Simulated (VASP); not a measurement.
Set up this calculation in VASP 6.6.1, as the native input.

* Task: relaxation of the atoms
* Functional: PBE
* Dispersion: D3(BJ)
* Potentials or basis: VASP PAW PBE potentials, release 64 (In_d, Sb)
* Cutoff: 450 eV
* k mesh: 6 × 6 × 1
* Occupations: gaussian, width 0.05 eV
* Spin: no spin polarisation
* Dipole correction: yes
* Atoms held fixed (from 0): [2]
* Further INCAR settings: ALGO = Normal; EDIFF = 1e-07; NELMDL = -8; IBRION = 2; EDIFFG = -0.003; NSW = 40
* Atoms held along some axes (from 0): atom 0 along a and b; atom 1 along a and b; atom 3 along a and b

The structure of InSb lies in POSCAR:

```
InSb
1.0
    4.6453220799      0.0000000000      0.0000000000
   -2.3226610400      4.0229669299      0.0000000000
    0.0000000000      0.0000000000     19.0491156800
In Sb
2 2
Selective dynamics
Direct
    0.3333333333      0.6666666667      0.2845014263  F F T
    0.3333333333      1.1666666667      0.4710775727  F F T
    0.6666666667      0.3333333333      0.2362314385  F F F
    0.6666666667      0.8333333333      0.4198357722  F F T
```

This cell differs from its parent crystal: layers slid over each other.

These files were run (other wordings do the same):

INCAR

```
SYSTEM = InSb
ALGO = Normal
DIPOL = 0.5 0.5 0.353
EDIFF = 1E-7
EDIFFG = -0.003
ENCUT = 450
GGA = PE
GGA_COMPAT = .False.
IBRION = 2
IDIPOL = 3
ISIF = 2
ISMEAR = 0
IVDW = 12
LASPH = .True.
LCHARG = .False.
LDIPOL = .True.
LREAL = .False.
LWAVE = .False.
NELM = 120
NELMDL = -8
NELMIN = 4
NSW = 40
PREC = Accurate
SIGMA = 0.05
```

KPOINTS

```
k-points
0
Gamma
  6 6 1
  0 0 0
```

Potentials or basis: VASP PAW PBE potentials, release 64 (In_d, Sb).

Launch:

```console
$ cat potpaw_PBE.64/In_d/POTCAR potpaw_PBE.64/Sb/POTCAR > POTCAR
$ mpirun -np 1 vasp_std > vasp.out
```

It gave:

The energy gained by relaxing is 9.1 meV/atom. The ionic steps are 14. The band gap on the k mesh is 0.36 eV. The dispersion energy per atom is -0.226 eV.

Caveat: the cell differs from its parent crystal (layers slid over each other); semilocal functionals underestimate gaps, and a narrow one can read as zero; spin-orbit coupling is left out, which moves the levels of the heavy elements.

Run time: 27 min on 1 thread of AMD EPYC 7R13 (shared host), peak memory 0.45 GiB.
